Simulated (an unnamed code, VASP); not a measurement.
## Ga8N7 in VASP and in the unnamed code

```
Ga N
1.0
     0.00000    0.00000    5.24317
     3.21837    5.57438    0.00000
    -6.43674    0.00000    0.00000
Ga N
8 7
Direct
  0.51138 0.16667 0.33333
  0.49915 0.16558 0.83279
  0.49915 0.66721 0.33442
  0.49915 0.66721 0.83279
  0.99345 0.32873 0.65747
  0.99345 0.32873 0.17127
  0.99975 0.83333 0.66667
  0.99345 0.84253 0.17127
  0.87598 0.16623 0.83312
  0.87598 0.66688 0.33377
  0.87598 0.66688 0.83312
  0.37721 0.33227 0.66453
  0.37721 0.33227 0.16773
  0.37562 0.83333 0.66667
  0.37721 0.83547 0.16773
```

Alike in both runs: functional PBE; k mesh 4 × 4 × 4; occupations gaussian, width 0.01 eV; collinear spin.

The unnamed code relaxed the structure, and its values are those at the end. VASP's run is a single point on that final structure, the one shown.

|  | VASP | unnamed code |
| --- | --- | --- |
| version | VASP 6.6.1 | unnamed code |
| potentials or method | VASP PAW PBE potentials, release 64 (Ga_d, N) | scalar-relativistic, plane waves, PAW |
| plane-wave cutoff (eV) | 520 | 420 |
| valence electrons in the cell | 139 | 139 |

VASP gave:

| Item | Value |
| --- | --- |
| rms of the force components (eV/Å) | 0.007 |
| net moment per atom (μB) | 0.00 |

Question: Estimate the unnamed code's values.

Answer: rms of the force components (eV/Å): 0.004; net moment per atom (μB): 0.00.

The unnamed code's warnings: filled band counts differ across k points, seeded moment not kept.

Cost of the runs:

- unnamed code: 16 s of wall time on 4 threads of an Intel Xeon 6975P-C (Granite Rapids), started by `dft run input.yaml --threads 4 --pin off --max-ram 10240MiB --backend cpu --events-out ev --progress --plain --runs-dir out`.

Each run was timed once on a host shared with other jobs, which can slow it. The unnamed code's time covers its whole relaxation, of 2 steps. The unnamed code was a development build. These times show the scale of the cost.
